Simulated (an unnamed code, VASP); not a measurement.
# H4CS: VASP beside the unnamed code

```
CELL_PARAMETERS angstrom
13.57978 0.00000 0.00000
0.00000 14.07978 0.00000
0.00000 0.00000 14.57978
ATOMIC_POSITIONS crystal
S 0.54588 0.47857 0.58278
C 0.49340 0.53143 0.47974
H 0.52478 0.38729 0.56176
H 0.53136 0.50673 0.41791
H 0.50457 0.60824 0.48640
H 0.41429 0.51730 0.47468
```

Alike in both runs: task single point; functional RPBE; k mesh 1 × 1 × 1; occupations gaussian, width 0.005 eV; no spin polarisation.

|  | VASP | unnamed code |
| --- | --- | --- |
| version | VASP 6.6.1 | unnamed code |
| potentials or method | VASP PAW PBE potentials, release 64 (S, C, H) | scalar-relativistic, plane waves, PAW |
| plane-wave cutoff (eV) | 520 | 420 |
| valence electrons in the cell | 14 | 14 |

|  | VASP | unnamed code | unnamed code less VASP |
| --- | --- | --- | --- |
| rms of the force components (eV/Å) | 0.046 | 0.061 | +0.0153 |

VASP's potentials were made for PBE, not for RPBE. Atom by atom the forces differ by 0.041 eV/Å (rms over components).

How long it took:

- unnamed code: 6.2 s of wall time on 1 NVIDIA H100 GPU, with 2 threads of an AMD EPYC 7R13 (Zen 3).

Each run was timed once on a shared host, so it is rough. A run may also have computed things that aren't shown. The unnamed code was a development build.
